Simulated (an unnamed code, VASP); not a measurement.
# Two plane-wave programs on GdO

The input INCAR:

```
PREC     = Accurate       # precision mode
ENCUT    = 520            # plane-wave cutoff, eV
EDIFF    = 1E-6           # SCF threshold, eV
ISMEAR   = 0              # smearing method
SIGMA    = 0.05           # smearing width, eV
LREAL    = F              # projectors in reciprocal space
LASPH    = T              # aspherical terms in the spheres
NELM     = 150            # most SCF steps
ALGO     = Normal         # electronic algorithm
ISIF     = 2              # what is computed and relaxed
LWAVE    = F              # write WAVECAR
LCHARG   = F              # write CHGCAR
ISPIN    = 2              # spin polarisation
MAGMOM   = 7 -7 0 0       # initial moments
LORBIT   = 11             # projections on sites
LMAXMIX  = 6              # l up to which the mixer works
LDAU     = T              # DFT+U
LDAUTYPE = 1            
LDAUL    = 3 -1           # shell
LDAUU    = 7 0            # U, eV
LDAUJ    = 0.7 0        
LDAUPRINT= 1            
GGA      = PE             # functional
NBANDS   = 36             # bands
```

The input KPOINTS:

```
Automatic mesh
0
Gamma
  6 6 6
```

Contents of POSCAR:

```
GdO
1.0
    0.0000000000      2.7000000000      2.7000000000
    5.4000000000      2.7000000000      2.7000000000
    5.4000000000      5.4000000000      0.0000000000
Gd O
2 2
Direct
    0.0000000000      0.0000000000      0.0000000000
    0.0000000000      0.0000000000      0.5000000000
    0.2500000000      0.2500000000      0.0000000000
    0.2500000000      0.2500000000      0.5000000000
```

Input for the unnamed code:

```yaml
crystal:
  lattice:
    - [0.0, 2.7, 2.7]
    - [5.4, 2.7, 2.7]
    - [5.4, 5.4, 0.0]
  atoms:
    - { symbol: Gd, position: [0.0, 0.0, 0.0], spin: 7.0 }
    - { symbol: O, position: [0.25, 0.25, 0.0] }
    - { symbol: Gd, position: [0.0, 0.0, 0.5], spin: -7.0 }
    - { symbol: O, position: [0.25, 0.25, 0.5] }
basis:
  ecutwfc: 420
  ecutrho_ratio: 4
kpoints:
  mp_grid: { grid: [6, 6, 6] }
hamiltonian:
  xc: pbe
  hubbard:
    sites:
      - { site: 0, l: f, u: 7.0, j: 0.7 }
      - { site: 2, l: f, u: 7.0, j: 0.7 }
scf:
  occupations: { method: gaussian, width: 0.05 }
output:
  forces: true
  stress: true
  eigenvalues: true
  populations: true
  hubbard: { sites: [{ site: 0, l: f }, { site: 2, l: f }] }
  write_density: true
  write_potential: true
  elf: true
  volumetric_format: npy
magnetization:
  spin_polarized: true
```

Alike in both runs: task single point; functional PBE; k mesh 6 × 6 × 6; occupations gaussian, width 0.05 eV; collinear spin; Hubbard terms Gd f U = 7.0 eV, J = 0.7 eV.

|  | VASP | unnamed code |
| --- | --- | --- |
| version | VASP 6.6.1 | unnamed code |
| potentials or method | VASP PAW PBE potentials, release 64 (Gd, O) | scalar-relativistic, plane waves, PAW |
| plane-wave cutoff (eV) | 520 | 420 |
| valence electrons in the cell | 48 | 48 |

The unnamed code gave:

```
gap on the k mesh at the Fermi level (eV)                     : none
pressure (GPa)                                                : -0.7
net moment per atom (μB)                                      : 0.00
size of the moment on the site where the two differ most (μB) : 6.89
```

Q: Estimate VASP's values.

A: gap on the k mesh at the Fermi level (eV): none; pressure (GPa): -0.5; net moment per atom (μB): 0.00; size of the moment on the site where the two differ most (μB): 6.88.

Site moments also hang on the region over which each program counts them. The programs project onto different local orbitals, so the same U acts differently, and such runs can settle in different states. A gap of «none» marks a metal or a gap that the smearing closes. The unnamed code's warnings: filled band counts differ across k points.

Neither program's run includes spin-orbit coupling.

Cost of the runs:

|  | unnamed code | VASP |
| --- | --- | --- |
| wall time | 7.4 s | not given |
| run on | 4 threads | 1 core |
| processor | Arm Neoverse V2 | Intel Xeon Platinum 8488C (Sapphire Rapids) |
| launch command | `dft run input.yaml --threads 4 --pin off --max-ram 6144MiB --backend cpu --events-out ev --progress --plain --runs-dir out` | `mpirun -np 1 vasp_std > vasp.out` |

Each run was timed once on a shared host, so it is rough. A run may also have computed things that aren't shown. The unnamed code was a development build.
